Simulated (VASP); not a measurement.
# GaP2 in VASP: single point with PBE

Aim: the single point of GaP2 with PBE.

Everything below comes from runs of VASP 6.6.1. Logs are shortened: lines on timing, memory, paths and dates and some standing lists are left out, and cuts for length are marked.

### Step 1. The cell of the first run

The cell holds a slab with vacuum, 3 atoms: a = 2.920 Å, b = 2.920 Å, c = 14.569 Å, α = 90.00°, β = 90.00°, γ = 120.00°.

The cell was generated, and may not be a known phase.

### Step 2. Single point, PBE

INCAR reads:

```
PREC = Accurate
ENCUT = 500
EDIFF = 1E-6
ISMEAR = 0
SIGMA = 0.2
LREAL = False
LASPH = True
NELM = 120
ALGO = Normal
ISIF = 2
LWAVE = False
LCHARG = False
GGA = PE
NBANDS = 18
GGA_COMPAT = False
```

KPOINTS reads:

```
regular mesh
0
Gamma
  9 9 2
```

POSCAR reads:

```
GaP2
1.0
    2.9199618043      0.0000000000      0.0000000000
   -1.4599809022      2.5287611006      0.0000000000
    0.0000000000      0.0000000000     14.5687458520
Ga P
1 2
Direct
    0.0000000000      0.0000000000      0.0000000000
    0.3333333333      0.6666666667      0.1375347895
    0.3333333333      0.6666666667      0.8624652105
```

Potentials or basis: VASP PAW PBE potentials, release 64 (Ga_d, P).

Run with:

```sh
> cat potpaw_PBE.64/Ga_d/POTCAR potpaw_PBE.64/P/POTCAR > POTCAR
> mpirun -np 1 vasp_std > vasp.out
```

OUTCAR:

```text
PREC = Accurate
   ENCUT = 500
   EDIFF = 1E-6
   ISMEAR = 0
   LREAL = False
   LASPH = True
   NELM = 120
   ISIF = 2
   GGA = PE

 ion  position               nearest neighbor table
   1  0.000  0.000  0.000-   2 2.62   3 2.62   2 2.62   3 2.62   2 2.62   3 2.62
   2  0.333  0.667  0.138-   1 2.62   1 2.62   1 2.62
   3  0.333  0.667  0.862-   1 2.62   1 2.62   1 2.62

  LATTYP: Found a hexagonal cell.
 ALAT       =     2.9199618043
 C/A-ratio  =     4.9893617891

  Lattice vectors:

 A1 = (   2.9199618043,   0.0000000000,   0.0000000000)
 A2 = (  -1.4599809022,   2.5287611006,   0.0000000000)
 A3 = (   0.0000000000,   0.0000000000,  14.5687458520)

Analysis of symmetry for initial positions (statically):
=====================================================================
 Subroutine PRICEL returns:
 Original cell was already a primitive cell.

 Routine SETGRP: Setting up the symmetry group for a
 hexagonal supercell.

 Subroutine GETGRP returns: Found 12 space group operations
 (whereof 12 operations were pure point group operations)
 out of a pool of 24 trial point group operations.

The static configuration has the point symmetry D_3h.

Analysis of symmetry for dynamics (positions and initial velocities):
=====================================================================
 Subroutine PRICEL returns:
 Original cell was already a primitive cell.

 Routine SETGRP: Setting up the symmetry group for a
 hexagonal supercell.

 Subroutine GETGRP returns: Found 12 space group operations
 (whereof 12 operations were pure point group operations)
 out of a pool of 24 trial point group operations.

The dynamic configuration has the point symmetry D_3h.

 Subroutine INISYM returns: Found 12 space group operations
 (whereof 12 operations are pure point group operations),
 and found     1 'primitive' translations

----------------------------------------------------------------------------------------

                                     Primitive cell

  volume of cell :     107.5740

  direct lattice vectors                    reciprocal lattice vectors
     2.919961804  0.000000000  0.000000000     0.342470233  0.197725281  0.000000000
    -1.459980902  2.528761101  0.000000000     0.000000000  0.395450563  0.000000000
     0.000000000  0.000000000 14.568745852     0.000000000  0.000000000  0.068640088

  length of vectors
     2.919961804  2.919961804 14.568745852     0.395450563  0.395450563  0.068640088

  position of ions in fractional coordinates (direct lattice)
     0.000000000  0.000000000  0.000000000
     0.333333333  0.666666667  0.137534790
     0.333333333  0.666666667  0.862465210

  ion indices of the primitive-cell ions
   primitive index   ion index
                 1           1
                 2           2
                 3           3

----------------------------------------------------------------------------------------

 KPOINTS: regular mesh

Automatic generation of k-mesh.
 Grid dimensions read from file:
 generate k-points for:    9    9    2

 Generating k-lattice:

  Cartesian coordinates                     Fractional coordinates (reciprocal lattice)
     0.038052248  0.021969476  0.000000000     0.111111111  0.000000000  0.000000000
     0.000000000  0.043938951  0.000000000     0.000000000  0.111111111  0.000000000
     0.000000000  0.000000000  0.034320044     0.000000000  0.000000000  0.500000000

  Length of vectors
     0.043938951  0.043938951  0.034320044

  Shift w.r.t. Gamma in fractional coordinates (k-lattice)
     0.000000000  0.000000000  0.000000000

 Subroutine IBZKPT returns following result:
 ===========================================

 Found     24 irreducible k-points:

 Following reciprocal coordinates:
            Coordinates               Weight
  0.000000  0.000000  0.000000      1.000000
  0.111111  0.000000  0.000000      6.000000
  0.222222  0.000000  0.000000      6.000000
  0.333333 -0.000000  0.000000      6.000000
  0.444444  0.000000  0.000000      6.000000
  0.111111  0.111111  0.000000      6.000000
[... 16 lines left out ...]
  0.333333  0.222222  0.500000     12.000000
  0.333333  0.333333  0.500000      2.000000
   k-points           NKPTS =     24   k-points in BZ     NKDIM =     24   number of bands    NBANDS=     18
   number of dos      NEDOS =    301   number of ions     NIONS =      3
   total plane-waves  NPLWV =  62208
   dimension x,y,z NGX =    24 NGY =   24 NGZ =  108
   dimension x,y,z NGXF=    48 NGYF=   48 NGZF=  216
   ions per type =               1   2
   NGX,Y,Z   is equivalent  to a cutoff of  13.66, 13.66, 12.32 a.u.
   NGXF,Y,Z  is equivalent  to a cutoff of  27.33, 27.33, 24.65 a.u.
 SYSTEM =  unknown system
   PREC   = accura    normal or accurate (medium, high low for compatibility)
   ISTART =      0    job   : 0-new  1-cont  2-samecut
   ICHARG =      2    charge: 1-file 2-atom 10-const
   ISPIN  =      1    spin polarized calculation?
   LNONCOLLINEAR =      F non collinear calculations
   LSORBIT =      F    spin-orbit coupling
   LASPH  =      T    aspherical Exc in radial PAW
   ENCUT  =  500.0 eV  36.75 Ry    6.06 a.u.   5.32  5.32 26.56*2*pi/ulx,y,z
   NELM   =    120;   NELMIN=  2; NELMDL= -5     # of ELM steps
   EDIFF  = 0.1E-05   stopping-criterion for ELM
   LREAL  =      F    real-space projection
   EDIFFG = 0.1E-04   stopping-criterion for IOM
   NSW    =      0    number of steps for IOM
   IBRION =     -1    ionic relax: 0-MD 1-quasi-New 2-CG
   NFREE  =      0    steps in history (QN), initial steepest desc. (CG)
   ISIF   =      2    stress and relaxation
   ISYM   =      2    0-nonsym 1-usesym 2-fastsym
   POTIM  = 0.5000    time-step for ionic-motion
   TEBEG  =    0.0;   TEEND  =   0.0 temperature during run
   PSTRESS=    0.0 pullay stress
   NELECT =      23.0000    total number of electrons
   NUPDOWN=      -1.0000    fix difference up-down
   EMIN   =  10.00;   EMAX   =-10.00  energy-range for DOS
   EFERMI =   0.00;   METHOD = LEGACY
   ISMEAR =     0;   SIGMA  =   0.20  broadening in eV -4-tet -1-fermi 0-gaus
   EFERMI_NEDOS =   21; number of points for ismear=-14 and -15
   IALGO  =     38    algorithm
   IMIX   =      4    mixing-type and parameters
     AMIX     =   0.40;   BMIX     =  1.00
     AMIX_MAG =   1.60;   BMIX_MAG =  1.00
  volume/ion in A,a.u.               =      35.86       241.98
  Fermi-wavevector in a.u.,A,eV,Ry     =   0.978923  1.849896 13.038322  0.958290
  Thomas-Fermi vector in A             =   2.109736
   LORBIT       =      0    0 simple, 1 ext, 2 COOP (PROOUT), +10 PAW based schemes
   GGA     = PE    functional components
   LHFCALC =     F    Hartree Fock is set to
   AEXX    =    0.0000 exact exchange contribution
   IVDW    =     0    specifies the selected vdW correction
   LEPSILON=     F    determine dielectric tensor
   LRPA    =     F    only Hartree local field effects (RPA)
 non-spin polarized calculation
 Gauss-broadening in eV      SIGMA  =   0.20
  energy-cutoff  :      500.00
  volume of cell :      107.57
 maximum number of plane-waves:      2790
 NGX is ok and might be reduce to    24

 number of electron      23.0000001 magnetization

 Free energy of the ion-electron system (eV)
  ---------------------------------------------------
  ext. energy  EPLUGINS =         0.00000000
  ---------------------------------------------------
  free energy    TOTEN  =       -11.60734276 eV

  energy without entropy =      -11.57663573  energy(sigma->0) =      -11.59198925

 E-fermi :   0.8332     XC(G=0):  -5.9653

 val. band max:        0.6346971779   @ k =   0.3333   0.2222   0.0000
 cond. band min:       0.8575216030   @ k =   0.2222   0.0000   0.5000
 fundamental gap:      0.2228244251
 Fermi energy:         0.8331611430

 k-point     1 :       0.0000    0.0000    0.0000
  band No.  band energies     occupation
      1     -14.3965      2.00000
      2     -14.3693      2.00000
      3     -14.3693      2.00000
      4     -14.1768      2.00000
      5     -14.1768      2.00000
      6     -13.1635      2.00000
[... 10 lines left out ...]
     17       8.3945      0.00000
     18       8.8638      0.00000

 k-point     2 :       0.1111    0.0000    0.0000
  band No.  band energies     occupation
      1     -14.3894      2.00000
      2     -14.3667      2.00000
      3     -14.3410      2.00000
      4     -14.2198      2.00000
      5     -14.1819      2.00000
      6     -12.8899      2.00000
[... 10 lines left out ...]
     17       8.5383      0.00000
     18       9.0239      0.00000

 k-point     3 :       0.2222    0.0000    0.0000
  band No.  band energies     occupation
      1     -14.4288      2.00000
      2     -14.3083      2.00000
      3     -14.3074      2.00000
      4     -14.2685      2.00000
      5     -14.1947      2.00000
      6     -12.0755      2.00000
[... 10 lines left out ...]
     17       6.7065      0.00000
     18       8.3481      0.00000

 k-point     4 :       0.3333   -0.0000    0.0000
  band No.  band energies     occupation
      1     -14.4783      2.00000
      2     -14.3881      2.00000
      3     -14.2404      2.00000
      4     -14.2094      2.00000
      5     -14.1843      2.00000
      6     -10.7632      2.00000
[... 375 lines left out ...]
      4     -14.2480      2.00000
      5     -14.1789      2.00000
      6     -10.0027      2.00000
[... 10 lines left out ...]
     17       6.8186      0.00000
     18       8.2179      0.00000

 k-point    23 :       0.3333    0.2222    0.5000
  band No.  band energies     occupation
      1     -14.3993      2.00000
      2     -14.3968      2.00000
      3     -14.2783      2.00000
      4     -14.2347      2.00000
      5     -14.1838      2.00000
      6      -8.5282      2.00000
[... 10 lines left out ...]
     17       6.1475      0.00000
     18       8.8497      0.00000

 k-point    24 :       0.3333    0.3333    0.5000
  band No.  band energies     occupation
      1     -14.3728      2.00000
      2     -14.3242      2.00000
      3     -14.3159      2.00000
      4     -14.2830      2.00000
      5     -14.1963      2.00000
      6      -7.7969      2.00000
[... 10 lines left out ...]
     17       6.5015      0.00000
     18       7.6169      0.00000

------------------------ aborting loop because EDIFF is reached ----------------------------------------

  FORCE on cell =-STRESS in cart. coord.  units (eV):
  Direction    XX          YY          ZZ          XY          YZ          ZX
  --------------------------------------------------------------------------------------
  -------------------------------------------------------------------------------------
  Total        0.0554117      0.0554117     -0.3210177     -0.0000000      0.0000000      0.0000000
  in kB        0.8252870      0.8252870     -4.7811505     -0.0000000      0.0000000      0.0000000
  external PRESSURE =      -1.0435255 kB  Pullay stress =       0.0000000 kB

 VOLUME and BASIS-vectors are now :
 -----------------------------------------------------------------------------
  energy-cutoff  :      500.00
  volume of cell :      107.57
      direct lattice vectors                 reciprocal lattice vectors
     2.919961804  0.000000000  0.000000000     0.342470233  0.197725281  0.000000000
    -1.459980902  2.528761101  0.000000000     0.000000000  0.395450563  0.000000000
     0.000000000  0.000000000 14.568745852     0.000000000  0.000000000  0.068640088

 POSITION                                       TOTAL-FORCE (eV/Angst)
 -----------------------------------------------------------------------------------
      0.00000      0.00000      0.00000        -0.000000      0.000000      0.000000
     -0.00000      1.68584      2.00371         0.000000     -0.000000     -0.078338
     -0.00000      1.68584     12.56504        -0.000000      0.000000      0.078338
 -----------------------------------------------------------------------------------
    total drift:                                0.000000     -0.000000     -0.000000

  FREE ENERGIE OF THE ION-ELECTRON SYSTEM (eV)
  ---------------------------------------------------
  free  energy   TOTEN  =       -11.6073427646 eV

  energy  without entropy=      -11.5766357274  energy(sigma->0) =      -11.59198925
```

It took 94 s on 1 thread of Intel Xeon (Emerald Rapids), shared host; peak memory 0.25 GiB.

What came out:

| Quantity | Value |
| --- | --- |
| Free energy | -11.6073 eV |
| Largest force | 0.078 eV/Å |
| Band gap on the k mesh | zero (an odd number of electrons rules out a gap without spin polarisation) |

Forces in eV/Å, atoms in the order of the input:
```
Ga   0.000  0.000  0.000
P    0.000  0.000 -0.078
P    0.000  0.000  0.078
```

Caveat: there is no dipole correction, which matters where the two faces differ; an odd number of electrons without spin polarisation forces a metal; a magnetic or distorted state may lie lower.

The gap in the log of VASP goes by the Fermi energy; the results here count the filled bands.